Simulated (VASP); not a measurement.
# TiPt3 (Pm-3m) in VASP: notebook

Runs on TiPt3. Level: PBE. Tasks: single point.

Program: VASP 6.6.1. These are calculated values, not measurements. Logs are shortened: lines on timing, memory, paths and dates and some standing lists are left out, and cuts for length are marked.

### 1 The cell of the first run

The structure is cubic, space group Pm-3m (No. 221). Conventional cell: a = 3.703 Å, b = 3.703 Å, c = 3.703 Å, α = 90.00°, β = 90.00°, γ = 90.00°. Ti (site symmetry m-3m) has 12 Pt at 2.62 Å within 3.5 Å. Within 3.5 Å of Pt (site symmetry 4/mmm) lie 4 Ti at 2.62 Å and 8 Pt at 2.62 Å.

### 2 Single point, PBE (Pd replaced by Pt, lengths x 0.991, strained)

INCAR reads:

```
PREC = Accurate
ENCUT = 500
EDIFF = 1E-6
ISMEAR = 0
SIGMA = 0.1
LREAL = F
LASPH = T
NELM = 120
ALGO = Normal
ISIF = 2
LWAVE = F
LCHARG = T
GGA = PE
LELF = T
LVHAR = T
NBANDS = 29
GGA_COMPAT = F
```

KPOINTS reads:

```
regular mesh
0
Gamma
  6 6 6
```

POSCAR reads:

```
TiPt3
1.0
    3.7025097761      0.0000000000      0.0000000000
    0.0000000000      3.7025097761      0.0000000000
    0.0000000000      0.0000000000      3.7025097761
Ti Pt
1 3
Direct
    0.0000000000      0.0000000000      0.0000000000
    0.0000000000      0.5000000000      0.5000000000
    0.5000000000      0.0000000000      0.5000000000
    0.5000000000      0.5000000000      0.0000000000
```

Potentials or basis: VASP PAW PBE potentials, release 64 (Ti_sv, Pt).

Started as:

```
> cat potpaw_PBE.64/Ti_sv/POTCAR potpaw_PBE.64/Pt/POTCAR > POTCAR
> mpirun -np 1 vasp_std > vasp.out
```

OUTCAR:

```text
PREC = Accurate
   ENCUT = 500
   EDIFF = 1E-6
   ISMEAR = 0
   LREAL = F
   LASPH = T
   NELM = 120
   ISIF = 2
   GGA = PE

 ion  position               nearest neighbor table
   1  0.000  0.000  0.000-   2 2.62   3 2.62   4 2.62   2 2.62   3 2.62   2 2.62   4 2.62   2 2.62
                             3 2.62   4 2.62   3 2.62   4 2.62
   2  0.000  0.500  0.500-   1 2.62   3 2.62   4 2.62   1 2.62   4 2.62   1 2.62   3 2.62   1 2.62
                             3 2.62   4 2.62   4 2.62   3 2.62
   3  0.500  0.000  0.500-   1 2.62   2 2.62   4 2.62   1 2.62   4 2.62   2 2.62   4 2.62   4 2.62
                             1 2.62   2 2.62   1 2.62   2 2.62
   4  0.500  0.500  0.000-   1 2.62   2 2.62   3 2.62   2 2.62   3 2.62   1 2.62   3 2.62   3 2.62
                             1 2.62   2 2.62   2 2.62   1 2.62

  LATTYP: Found a simple cubic cell.
 ALAT       =     3.7025097761

  Lattice vectors:

 A1 = (   3.7025097761,   0.0000000000,   0.0000000000)
 A2 = (   0.0000000000,   3.7025097761,   0.0000000000)
 A3 = (   0.0000000000,   0.0000000000,   3.7025097761)

Analysis of symmetry for initial positions (statically):
=====================================================================
 Subroutine PRICEL returns:
 Original cell was already a primitive cell.

 Routine SETGRP: Setting up the symmetry group for a
 simple cubic supercell.

 Subroutine GETGRP returns: Found 48 space group operations
 (whereof 48 operations were pure point group operations)
 out of a pool of 48 trial point group operations.

The static configuration has the point symmetry O_h .

Analysis of symmetry for dynamics (positions and initial velocities):
=====================================================================
 Subroutine PRICEL returns:
 Original cell was already a primitive cell.

 Routine SETGRP: Setting up the symmetry group for a
 simple cubic supercell.

 Subroutine GETGRP returns: Found 48 space group operations
 (whereof 48 operations were pure point group operations)
 out of a pool of 48 trial point group operations.

The dynamic configuration has the point symmetry O_h .

 Subroutine INISYM returns: Found 48 space group operations
 (whereof 48 operations are pure point group operations),
 and found     1 'primitive' translations

----------------------------------------------------------------------------------------

                                     Primitive cell

  volume of cell :      50.7561

  direct lattice vectors                    reciprocal lattice vectors
[... 88 lines left out ...]
   EDIFFG = 0.1E-04   stopping-criterion for IOM
   NSW    =      0    number of steps for IOM
   IBRION =     -1    ionic relax: 0-MD 1-quasi-New 2-CG
   NFREE  =      0    steps in history (QN), initial steepest desc. (CG)
   ISIF   =      2    stress and relaxation
   ISYM   =      2    0-nonsym 1-usesym 2-fastsym
   POTIM  = 0.5000    time-step for ionic-motion
   TEBEG  =    0.0;   TEEND  =   0.0 temperature during run
   PSTRESS=    0.0 pullay stress
   NELECT =      42.0000    total number of electrons
   NUPDOWN=      -1.0000    fix difference up-down
   EMIN   =  10.00;   EMAX   =-10.00  energy-range for DOS
   EFERMI =   0.00;   METHOD = LEGACY
   ISMEAR =     0;   SIGMA  =   0.10  broadening in eV -4-tet -1-fermi 0-gaus
   EFERMI_NEDOS =   21; number of points for ismear=-14 and -15
   IALGO  =     38    algorithm
   IMIX   =      4    mixing-type and parameters
     AMIX     =   0.40;   BMIX     =  1.00
     AMIX_MAG =   1.60;   BMIX_MAG =  1.00
  volume/ion in A,a.u.               =      12.69        85.63
  Fermi-wavevector in a.u.,A,eV,Ry     =   1.536957  2.904428 32.140183  2.362237
  Thomas-Fermi vector in A             =   2.643533
   LORBIT       =      0    0 simple, 1 ext, 2 COOP (PROOUT), +10 PAW based schemes
   GGA     = PE    functional components
   LHFCALC =     F    Hartree Fock is set to
   AEXX    =    0.0000 exact exchange contribution
   IVDW    =     0    specifies the selected vdW correction
   LEPSILON=     F    determine dielectric tensor
   LRPA    =     F    only Hartree local field effects (RPA)
 non-spin polarized calculation
 Gauss-broadening in eV      SIGMA  =   0.10
  energy-cutoff  :      500.00
  volume of cell :       50.76
 maximum number of plane-waves:      1328
 NGX is ok and might be reduce to    28
   NGX = 13   NGY = 13   NGZ = 13

 number of electron      42.0000004 magnetization

 Free energy of the ion-electron system (eV)
  ---------------------------------------------------
  ext. energy  EPLUGINS =         0.00000000
  ---------------------------------------------------
  free energy    TOTEN  =       -27.53509198 eV

  energy without entropy =      -27.52627446  energy(sigma->0) =      -27.53068322

 E-fermi :  14.9741     XC(G=0): -14.1986

 val. band max:       14.9643028627   @ k =   0.5000   0.1667   0.1667
 cond. band min:      15.0444938591   @ k =   0.5000   0.5000   0.0000
 fundamental gap:      0.0801909965
 Fermi energy:        14.9740959911

 k-point     1 :       0.0000    0.0000    0.0000
  band No.  band energies     occupation
      1     -43.1386      2.00000
      2     -19.4220      2.00000
      3     -19.4220      2.00000
      4     -19.4220      2.00000
      5       3.0319      2.00000
      6       5.6362      2.00000
[... 629 lines left out ...]
     28      16.7998      0.00000
     29      21.8819      0.00000

------------------------ aborting loop because EDIFF is reached ----------------------------------------

  FORCE on cell =-STRESS in cart. coord.  units (eV):
  Direction    XX          YY          ZZ          XY          YZ          ZX
  --------------------------------------------------------------------------------------
  -------------------------------------------------------------------------------------
  Total       23.0468339     23.0468339     23.0468339     -0.0000000      0.0000000      0.0000000
  in kB      727.5003592    727.5003592    727.5003592     -0.0000000      0.0000000      0.0000000
  external PRESSURE =     727.5003592 kB  Pullay stress =       0.0000000 kB

 VOLUME and BASIS-vectors are now :
 -----------------------------------------------------------------------------
  energy-cutoff  :      500.00
  volume of cell :       50.76
      direct lattice vectors                 reciprocal lattice vectors
     3.702509776  0.000000000  0.000000000     0.270087065  0.000000000  0.000000000
     0.000000000  3.702509776  0.000000000     0.000000000  0.270087065  0.000000000
     0.000000000  0.000000000  3.702509776     0.000000000  0.000000000  0.270087065

 POSITION                                       TOTAL-FORCE (eV/Angst)
 -----------------------------------------------------------------------------------
      0.00000      0.00000      0.00000         0.000000      0.000000      0.000000
      0.00000      1.85125      1.85125         0.000000      0.000000      0.000000
      1.85125      0.00000      1.85125         0.000000      0.000000      0.000000
      1.85125      1.85125      0.00000         0.000000      0.000000      0.000000
 -----------------------------------------------------------------------------------
    total drift:                               -0.000000      0.000000      0.000000

  FREE ENERGIE OF THE ION-ELECTRON SYSTEM (eV)
  ---------------------------------------------------
  free  energy   TOTEN  =       -27.5350919794 eV

  energy  without entropy=      -27.5262744620  energy(sigma->0) =      -27.53068322
```

OSZICAR:

```text
N       E                     dE             d eps       ncg     rms          rms(c)
DAV:   1     0.390479736188E+03    0.39048E+03   -0.20478E+04  1160   0.157E+03
DAV:   2    -0.272520153885E+01   -0.39320E+03   -0.37307E+03  1200   0.416E+02
DAV:   3    -0.290077005379E+02   -0.26282E+02   -0.25234E+02  1396   0.105E+02
DAV:   4    -0.299262201901E+02   -0.91852E+00   -0.91468E+00  1437   0.177E+01
DAV:   5    -0.299524636356E+02   -0.26243E-01   -0.26240E-01  1412   0.288E+00    0.336E+01
DAV:   6    -0.282984473930E+02    0.16540E+01   -0.63817E+00  1282   0.239E+01    0.156E+01
DAV:   7    -0.287459289993E+02   -0.44748E+00   -0.13739E+01  1414   0.264E+01    0.142E+01
DAV:   8    -0.276374407216E+02    0.11085E+01   -0.13414E+00  1275   0.120E+01    0.446E+00
DAV:   9    -0.276347734072E+02    0.26673E-02   -0.14981E+00  1586   0.748E+00    0.331E+00
DAV:  10    -0.275363204354E+02    0.98453E-01   -0.36046E-01  1318   0.477E+00    0.564E-01
DAV:  11    -0.275377723588E+02   -0.14519E-02   -0.48372E-03  1311   0.575E-01    0.586E-01
DAV:  12    -0.275351040467E+02    0.26683E-02   -0.10280E-02  1380   0.677E-01    0.660E-02
DAV:  13    -0.275351762486E+02   -0.72202E-04   -0.25724E-04  1291   0.131E-01    0.884E-02
DAV:  14    -0.275350916883E+02    0.84560E-04   -0.36892E-04  1288   0.164E-01    0.170E-02
DAV:  15    -0.275350954861E+02   -0.37978E-05   -0.89192E-06  1320   0.201E-02    0.199E-02
DAV:  16    -0.275350919395E+02    0.35465E-05   -0.10097E-05  1184   0.266E-02    0.345E-03
DAV:  17    -0.275350919794E+02   -0.39839E-07   -0.68050E-07   625   0.530E-03
   1 F= -.27535092E+02 E0= -.27530683E+02  d E =-.881752E-02
```

stdout:

```text
POSCAR found type information on POSCAR TiPt
 POSCAR found :  2 types and       4 ions
 scaLAPACK will be used
 LDA part: xc-table for (Slater+PW92), standard interpolation
 POSCAR, INCAR and KPOINTS ok, starting setup
 FFT: planning ... GRIDC
 FFT: planning ... GRID_SOFT
 FFT: planning ... GRID
 WAVECAR not read
 entering main loop
```

It took 30 s on 1 thread of Intel Xeon Platinum 8259CL at 2.50GHz (Skylake/Cascade Lake), shared host; peak memory 0.17 GiB.

What came out:

| Item | Value |
| --- | --- |
| Free energy | -27.5351 eV |
| Pressure | 72.8 GPa |
| Band gap on the k mesh | zero (bands 21 and 22 overlap by 2.03 eV) |

Caveat: the cell differs from its parent crystal (Pd replaced by Pt, lengths x 0.991, strained); the cell stands under pressure; spin-orbit coupling is left out, which moves the levels of the heavy elements.

### 3 Single point, PBE (Pd replaced by Pt, lengths x 0.991, strained)

INCAR reads:

```
PREC = Accurate
ENCUT = 500
EDIFF = 1E-6
ISMEAR = 0
SIGMA = 0.1
LREAL = False
LASPH = True
NELM = 120
ALGO = Normal
ISIF = 2
LWAVE = False
LCHARG = False
GGA = PE
NBANDS = 29
GGA_COMPAT = False
```

KPOINTS reads:

```
regular mesh
0
Gamma
  12 12 12
```

POSCAR is that of step 2.

Potentials or basis: VASP PAW PBE potentials, release 64 (Ti_sv, Pt).

Started as:

```
> cat potpaw_PBE.64/Ti_sv/POTCAR potpaw_PBE.64/Pt/POTCAR > POTCAR
> mpirun -np 1 vasp_std > vasp.out
```

Run time: 97 s. Hardware: 1 thread of Intel Xeon Platinum 8259CL at 2.50GHz (Skylake/Cascade Lake), shared host; peak memory 0.23 GiB.

Results (log left out):

* Free energy: -27.5364 eV
* Pressure: 72.9 GPa
* Band gap on the k mesh: zero (bands 21 and 22 overlap by 2.02 eV)

Levels at points of the mesh, in eV from the Fermi level:
```tsv
k point	band 18	band 19	band 20	band 21	band 22	band 23	band 24	band 25
(0.00, 0.00, 0.00)	0.22	0.22	0.22	1.60	1.60	1.60	1.76	1.76
(0.50, 0.00, 0.00)	-3.28	-3.23	-1.62	-0.36	-0.36	0.23	0.43	0.93
(0.50, 0.50, 0.00)	-3.91	-3.15	-2.82	-2.78	0.16	0.16	0.31	2.02
(0.50, 0.50, 0.50)	-0.96	-0.96	-0.96	-0.42	-0.42	-0.42	1.55	1.55
```

Caveat: the cell differs from its parent crystal (Pd replaced by Pt, lengths x 0.991, strained); the cell stands under pressure; spin-orbit coupling is left out, which moves the levels of the heavy elements.
